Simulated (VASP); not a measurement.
# SiO2 (C2/m) in VASP: single point with PBE

Aim: the single point of SiO2 with PBE.

All numbers are computed with VASP 6.6.1; they aren't measurements. Logs are shortened: lines on timing, memory, paths and dates and some standing lists are left out, and cuts for length are marked.

### Step 1. The cell of the first run

It takes space group C2/m (No. 12, monoclinic). Conventional cell: a = 12.627 Å, b = 13.053 Å, c = 9.278 Å, α = 90.00°, β = 96.23°, γ = 90.00°. Si (site symmetry 1) has 4 O at 1.61 to 1.63 Å within 2.1 Å. Within 2.1 Å of Si (site symmetry 1) lie 4 O at 1.61 to 1.63 Å. Si (site symmetry 1) has 4 O at 1.62 to 1.63 Å within 2.1 Å. Within 2.2 Å of O (site symmetry 1) lie 2 Si at 1.63 Å. Within 2.2 Å of O (site symmetry 2) lie 2 Si at 1.62 Å. O (site symmetry 1) has 2 Si at 1.63 Å within 2.2 Å. Within 2.1 Å of O (site symmetry m) lie 2 Si at 1.61 Å. O (site symmetry 1) has 2 Si at 1.62 Å within 2.1 Å.

### Step 2. Single point, PBE (x stretched by -4 %, then relaxed in part)

Input file INCAR:

```
SYSTEM = SiO2
ALGO = Normal ; EDIFF = 1E-7
ENCUT = 520 ; GGA = PE
ISIF = 2 ; ISMEAR = -1
LASPH = .TRUE. ; LCHARG = .TRUE.
LELF = .TRUE. ; LREAL = Auto
LVHAR = .TRUE. ; LWAVE = .FALSE.
NBANDS = 120 ; NELM = 100
PREC = Accurate ; SIGMA = 0.02
```

Input file KPOINTS:

```
k-points
0
G
  3 3 3
  0 0 0
```

Input file POSCAR:

```
SiO2
1.0
    6.5265589159      3.9251151531      4.9453227949
   -6.5265589159      3.9251151531      4.9453227949
    0.0000000000     -7.8502303062      4.9453227949
Si O
12 24
Direct
    0.3435792889      0.1020647212      0.8635873026
    0.1041638924      0.8572969748      0.3382097114
    0.8917193911      0.3222807403      0.1053055433
    0.1427030252      0.8958361076      0.6617902886
    0.8979352788      0.6564207111      0.1364126974
    0.6777192597      0.1082806089      0.8946944567
    0.6564207111      0.8979352788      0.1364126974
    0.8958361076      0.1427030252      0.6617902886
    0.1082806089      0.6777192597      0.8946944567
    0.8572969748      0.1041638924      0.3382097114
    0.1020647212      0.3435792889      0.8635873026
    0.3222807403      0.8917193911      0.1053055433
    0.2977972595     -0.0326935320      0.7403354797
    0.0326935320      0.7022027405      0.2596645203
    0.7575752949      0.2424247051      0.0000000000
    0.7022027405      0.0326935320      0.2596645203
   -0.0326935320      0.2977972595      0.7403354797
    0.2424247051      0.7575752949      0.0000000000
    0.6741272051      0.9554215398      0.9760117847
    1.0227920893      1.0227920893      0.6554952889
    0.9554215398      0.6741272051      0.9760117847
   -0.0227920893     -0.0227920893      0.3445047111
    0.0445784602      0.3258727949      0.0239882153
    0.3258727949      0.0445784602      0.0239882153
    0.2357623173      0.9218723499      0.2498749456
    0.2418149242      0.2418149242      0.8408168391
    0.9218723499      0.2357623173      0.2498749456
    0.0781276501      0.7642376827      0.7501250544
    0.7642376827      0.0781276501      0.7501250544
    0.7581850758      0.7581850758      0.1591831609
    0.4878214947      0.8431549939      0.1526304823
    0.1568450061      0.5121785053      0.8473695177
    0.8287584704      0.1712415296      0.5000000000
    0.5121785053      0.1568450061      0.8473695177
    0.8431549939      0.4878214947      0.1526304823
    0.1712415296      0.8287584704      0.5000000000
```

Potentials or basis: VASP PAW PBE potentials, release 64 (Si, O).

The run is started by

```sh
$ cat potpaw_PBE.64/Si/POTCAR potpaw_PBE.64/O/POTCAR > POTCAR
$ mpirun -np 1 vasp_std > vasp.out
```

OUTCAR:

```text
SYSTEM = SiO2
   EDIFF = 1E-7
   ENCUT = 520
   GGA = PE
   ISIF = 2
   ISMEAR = -1
   LASPH = .TRUE.
   LREAL = Auto
   NELM = 100
   PREC = Accurate

 ion  position               nearest neighbor table
   1  0.344  0.102  0.864-  26 1.61  34 1.62  24 1.63  13 1.63   4 3.01   6 3.02  12 3.07
   2  0.104  0.857  0.338-  22 1.61  25 1.62  36 1.62  14 1.63   4 2.99   5 3.01  12 3.07
   3  0.892  0.322  0.105-  27 1.62  15 1.62  35 1.62  23 1.63   5 3.02  10 3.07  11 3.07
   4  0.143  0.896  0.662-  20 1.61  28 1.62  36 1.62  13 1.63   2 2.99   1 3.01   9 3.07
   5  0.898  0.656  0.136-  30 1.61  35 1.62  21 1.63  14 1.63   2 3.01   3 3.02   9 3.07
   6  0.678  0.108  0.895-  29 1.62  15 1.62  34 1.62  19 1.63   1 3.02   8 3.07   7 3.07
   7  0.656  0.898  0.136-  30 1.61  31 1.62  19 1.63  16 1.63  10 3.01  12 3.02   6 3.07
   8  0.896  0.143  0.662-  20 1.61  29 1.62  33 1.62  17 1.63  10 2.99  11 3.01   6 3.07
   9  0.108  0.678  0.895-  28 1.62  18 1.62  32 1.62  21 1.63  11 3.02   4 3.07   5 3.07
  10  0.857  0.104  0.338-  22 1.61  27 1.62  33 1.62  16 1.63   8 2.99   7 3.01   3 3.07
  11  0.102  0.344  0.864-  26 1.61  32 1.62  23 1.63  17 1.63   8 3.01   9 3.02   3 3.07
  12  0.322  0.892  0.105-  25 1.62  18 1.62  31 1.62  24 1.63   7 3.02   2 3.07   1 3.07
  13  0.298  0.967  0.740-   4 1.63   1 1.63
  14  0.033  0.702  0.260-   2 1.63   5 1.63
  15  0.758  0.242  0.000-   3 1.62   6 1.62
  16  0.702  0.033  0.260-  10 1.63   7 1.63
  17  0.967  0.298  0.740-   8 1.63  11 1.63
  18  0.242  0.758  0.000-   9 1.62  12 1.62
[... 16 lines left out ...]
  35  0.843  0.488  0.153-   5 1.62   3 1.62
  36  0.171  0.829  0.500-   2 1.62   4 1.62

  LATTYP: Found a base centered monoclinic cell.
 ALAT       =    12.6273903101
 B/A-ratio  =     1.0337146086
 C/A-ratio  =     0.7347564560
 COS(beta)  =    -0.1085177255

  Lattice vectors:

 A1 = (   6.5265589159,   3.9251151531,   4.9453227949)
 A2 = (  -6.5265589159,   3.9251151531,   4.9453227949)
 A3 = (   0.0000000000,  -7.8502303062,   4.9453227949)

Analysis of symmetry for initial positions (statically):
=====================================================================
 Subroutine PRICEL returns:
 Original cell was already a primitive cell.

 Routine SETGRP: Setting up the symmetry group for a
 base centered monoclinic supercell.

 Subroutine GETGRP returns: Found  4 space group operations
 (whereof  4 operations were pure point group operations)
 out of a pool of  4 trial point group operations.

The static configuration has the point symmetry C_2h.

Analysis of symmetry for dynamics (positions and initial velocities):
=====================================================================
 Subroutine PRICEL returns:
 Original cell was already a primitive cell.

 Routine SETGRP: Setting up the symmetry group for a
 base centered monoclinic supercell.

 Subroutine GETGRP returns: Found  4 space group operations
 (whereof  4 operations were pure point group operations)
 out of a pool of  4 trial point group operations.

The dynamic configuration has the point symmetry C_2h.

 Subroutine INISYM returns: Found  4 space group operations
 (whereof  4 operations are pure point group operations),
 and found     1 'primitive' translations

----------------------------------------------------------------------------------------

                                     Primitive cell

  volume of cell :     760.1207

  direct lattice vectors                    reciprocal lattice vectors
     6.526558916  3.925115153  4.945322795     0.076610049  0.042461599  0.067403756
    -6.526558916  3.925115153  4.945322795    -0.076610049  0.042461599  0.067403756
     0.000000000 -7.850230306  4.945322795     0.000000000 -0.084923199  0.067403756

  length of vectors
     9.080678267  9.080678267  9.278056553     0.110523090  0.110523090  0.108421474

  position of ions in fractional coordinates (direct lattice)
     0.343579289  0.102064721  0.863587303
     0.104163892  0.857296975  0.338209711
     0.891719391  0.322280740  0.105305543
     0.142703025  0.895836108  0.661790289
     0.897935279  0.656420711  0.136412697
     0.677719260  0.108280609  0.894694457
[... 28 lines left out ...]
     0.843154994  0.487821495  0.152630482
     0.171241530  0.828758470  0.500000000

  ion indices of the primitive-cell ions
   primitive index   ion index
                 1           1
                 2           2
                 3           3
                 4           4
                 5           5
                 6           6
[... 28 lines left out ...]
                35          35
                36          36

----------------------------------------------------------------------------------------

 KPOINTS: k-points

Automatic generation of k-mesh.
 Grid dimensions read from file:
 generate k-points for:    3    3    3

 Generating k-lattice:

  Cartesian coordinates                     Fractional coordinates (reciprocal lattice)
     0.025536683  0.014153866  0.022467919     0.333333333 -0.000000000  0.000000000
    -0.025536683  0.014153866  0.022467919    -0.000000000  0.333333333  0.000000000
     0.000000000 -0.028307733  0.022467919     0.000000000  0.000000000  0.333333333

  Length of vectors
     0.036841030  0.036841030  0.036140491

  Shift w.r.t. Gamma in fractional coordinates (k-lattice)
     0.000000000  0.000000000  0.000000000

 Subroutine IBZKPT returns following result:
 ===========================================

 Found     10 irreducible k-points:

 Following reciprocal coordinates:
            Coordinates               Weight
  0.000000  0.000000  0.000000      1.000000
  0.333333 -0.000000  0.000000      4.000000
  0.333333  0.333333  0.000000      2.000000
 -0.333333  0.333333  0.000000      2.000000
  0.000000  0.000000  0.333333      2.000000
  0.333333  0.000000  0.333333      4.000000
 -0.333333  0.000000  0.333333      4.000000
  0.333333  0.333333  0.333333      2.000000
 -0.333333  0.333333  0.333333      4.000000
 -0.333333 -0.333333  0.333333      2.000000
   k-points           NKPTS =     10   k-points in BZ     NKDIM =     10   number of bands    NBANDS=    120
   number of dos      NEDOS =    301   number of ions     NIONS =     36
   total plane-waves  NPLWV = 343000
   dimension x,y,z NGX =    70 NGY =   70 NGZ =   70
   dimension x,y,z NGXF=   140 NGYF=  140 NGZF=  140
   ions per type =              12  24
   NGX,Y,Z   is equivalent  to a cutoff of  12.82, 12.82, 12.54 a.u.
   NGXF,Y,Z  is equivalent  to a cutoff of  25.63, 25.63, 25.09 a.u.
 SYSTEM =  SiO2
   PREC   = accura    normal or accurate (medium, high low for compatibility)
   ISTART =      0    job   : 0-new  1-cont  2-samecut
   ICHARG =      2    charge: 1-file 2-atom 10-const
   ISPIN  =      1    spin polarized calculation?
   LNONCOLLINEAR =      F non collinear calculations
   LSORBIT =      F    spin-orbit coupling
   LASPH  =      T    aspherical Exc in radial PAW
   ENCUT  =  520.0 eV  38.22 Ry    6.18 a.u.  16.88 16.88 17.25*2*pi/ulx,y,z
   NELM   =    100;   NELMIN=  2; NELMDL= -5     # of ELM steps
   EDIFF  = 0.1E-06   stopping-criterion for ELM
   LREAL  =      T    real-space projection
   EDIFFG = 0.1E-05   stopping-criterion for IOM
   NSW    =      0    number of steps for IOM
   IBRION =     -1    ionic relax: 0-MD 1-quasi-New 2-CG
   NFREE  =      0    steps in history (QN), initial steepest desc. (CG)
   ISIF   =      2    stress and relaxation
   ISYM   =      2    0-nonsym 1-usesym 2-fastsym
   POTIM  = 0.5000    time-step for ionic-motion
   TEBEG  =    0.0;   TEEND  =   0.0 temperature during run
   PSTRESS=    0.0 pullay stress
   NELECT =     192.0000    total number of electrons
   NUPDOWN=      -1.0000    fix difference up-down
   EMIN   =  10.00;   EMAX   =-10.00  energy-range for DOS
   EFERMI =   0.00;   METHOD = LEGACY
   ISMEAR =    -1;   SIGMA  =   0.02  broadening in eV -4-tet -1-fermi 0-gaus
   EFERMI_NEDOS =   21; number of points for ismear=-14 and -15
   IALGO  =     38    algorithm
   IMIX   =      4    mixing-type and parameters
     AMIX     =   0.40;   BMIX     =  1.00
     AMIX_MAG =   1.60;   BMIX_MAG =  1.00
  volume/ion in A,a.u.               =      21.11       142.49
  Fermi-wavevector in a.u.,A,eV,Ry     =   1.034859  1.955599 14.570922  1.070933
  Thomas-Fermi vector in A             =   2.169174
   LORBIT       =      0    0 simple, 1 ext, 2 COOP (PROOUT), +10 PAW based schemes
   GGA     = PE    functional components
   LHFCALC =     F    Hartree Fock is set to
   AEXX    =    0.0000 exact exchange contribution
   IVDW    =     0    specifies the selected vdW correction
   LEPSILON=     F    determine dielectric tensor
   LRPA    =     F    only Hartree local field effects (RPA)
 non-spin polarized calculation
  energy-cutoff  :      520.00
  volume of cell :      760.12
 maximum number of plane-waves:     20510
 NGX is ok and might be reduce to    70
   NGX = 33   NGY = 33   NGZ = 35

 number of electron     192.0000051 magnetization

 Free energy of the ion-electron system (eV)
  ---------------------------------------------------
  ext. energy  EPLUGINS =         0.00000000
  ---------------------------------------------------
  free energy    TOTEN  =      -284.11990901 eV

  energy without entropy =     -284.11990901  energy(sigma->0) =     -284.11990901

 E-fermi :  -2.1143     XC(G=0):  -6.2891

 val. band max:       -2.5783748476   @ k =  -0.3333  -0.3333   0.3333
 cond. band min:       3.2139893143   @ k =   0.0000   0.0000   0.0000
 fundamental gap:      5.7923641619
 Fermi energy:        -2.1143420766

 k-point     1 :       0.0000    0.0000    0.0000
  band No.  band energies     occupation
      1     -21.9002      2.00000
      2     -21.4004      2.00000
      3     -21.3984      2.00000
      4     -21.2506      2.00000
      5     -21.2430      2.00000
      6     -20.9338      2.00000
[... 100 lines left out ...]
    107       6.4730      0.00000
    108       6.5018      0.00000
[... 997 lines left out ...]
    107       6.6083      0.00000
    108       6.6349      0.00000
 [bands above 108 left out]

------------------------ aborting loop because EDIFF is reached ----------------------------------------

  FORCE on cell =-STRESS in cart. coord.  units (eV):
  Direction    XX          YY          ZZ          XY          YZ          ZX
  --------------------------------------------------------------------------------------
  -------------------------------------------------------------------------------------
  Total        7.9039399      9.0007217      8.4495772      0.0000000     -0.4985781      0.0000000
  in kB       16.6598716     18.9716610     17.8099624      0.0000000     -1.0508996      0.0000000
  external PRESSURE =      17.8138317 kB  Pullay stress =       0.0000000 kB

 VOLUME and BASIS-vectors are now :
 -----------------------------------------------------------------------------
  energy-cutoff  :      520.00
  volume of cell :      760.12
      direct lattice vectors                 reciprocal lattice vectors
     6.526558916  3.925115153  4.945322795     0.076610049  0.042461599  0.067403756
    -6.526558916  3.925115153  4.945322795    -0.076610049  0.042461599  0.067403756
     0.000000000 -7.850230306  4.945322795     0.000000000 -0.084923199  0.067403756

 POSITION                                       TOTAL-FORCE (eV/Angst)
 -----------------------------------------------------------------------------------
      1.57626     -5.03016      6.47457        -0.027431      0.043387      0.024377
     -4.91537      1.11882      6.42729         0.014294     -0.001278      0.024746
      3.71647      3.93842      6.52439        -0.006446     -0.017908      0.022067
     -4.91537     -1.11882      8.40868         0.014294      0.001278     -0.024746
      1.57626      5.03016      8.36140        -0.027431     -0.043387     -0.024377
      3.71647     -3.93842      8.31158        -0.006446      0.017908     -0.022067
[... 28 lines left out ...]
      2.31911      4.02605      7.33692         0.001342      0.004273      0.000975
     -4.29132      0.00000      7.41798        -0.001911     -0.000000      0.000000
 -----------------------------------------------------------------------------------
    total drift:                                0.000000     -0.000000      0.000000

  FREE ENERGIE OF THE ION-ELECTRON SYSTEM (eV)
  ---------------------------------------------------
  free  energy   TOTEN  =      -284.1199090129 eV

  energy  without entropy=     -284.1199090129  energy(sigma->0) =     -284.11990901
```

Wall time 36 min (1 thread of Oxide Virtual Turin-like, shared host); peak memory 0.96 GiB.

Results:

| Item | Value |
| --- | --- |
| Free energy | -284.1199 eV |
| Pressure | 1.8 GPa |
| Largest force | 0.057 eV/Å |
| Band gap on the k mesh | 5.79 eV (least direct gap 5.88 eV) |

Forces in eV/Å, atoms in the order of the input:
```
Si  -0.027  0.043  0.024
Si   0.014 -0.001  0.025
Si  -0.006 -0.018  0.022
Si   0.014  0.001 -0.025
Si  -0.027 -0.043 -0.024
Si  -0.006  0.018 -0.022
Si   0.027 -0.043 -0.024
Si  -0.014  0.001 -0.025
Si   0.006  0.018 -0.022
Si  -0.014 -0.001  0.025
Si   0.027  0.043  0.024
Si   0.006 -0.018  0.022
O    0.002 -0.004  0.011
O    0.002  0.004 -0.011
O    0.017  0.000  0.000
O   -0.002  0.004 -0.011
O   -0.002 -0.004  0.011
O   -0.017  0.000  0.000
O   -0.005  0.001  0.006
O    0.000  0.006  0.008
O    0.005  0.001  0.006
O    0.000 -0.006 -0.008
O   -0.005 -0.001 -0.006
O    0.005 -0.001 -0.006
O   -0.003 -0.004 -0.013
O    0.000 -0.015 -0.003
O    0.003 -0.004 -0.013
O   -0.003  0.004  0.013
O    0.003  0.004  0.013
O    0.000  0.015  0.003
O   -0.001  0.004  0.001
O   -0.001 -0.004 -0.001
O    0.002  0.000  0.000
O    0.001 -0.004 -0.001
O    0.001  0.004  0.001
O   -0.002  0.000  0.000
```

Caveat: the cell differs from its parent crystal (x stretched by -4 %, then relaxed in part); an odd mesh through Γ misses points on the zone boundary, where band edges can lie.
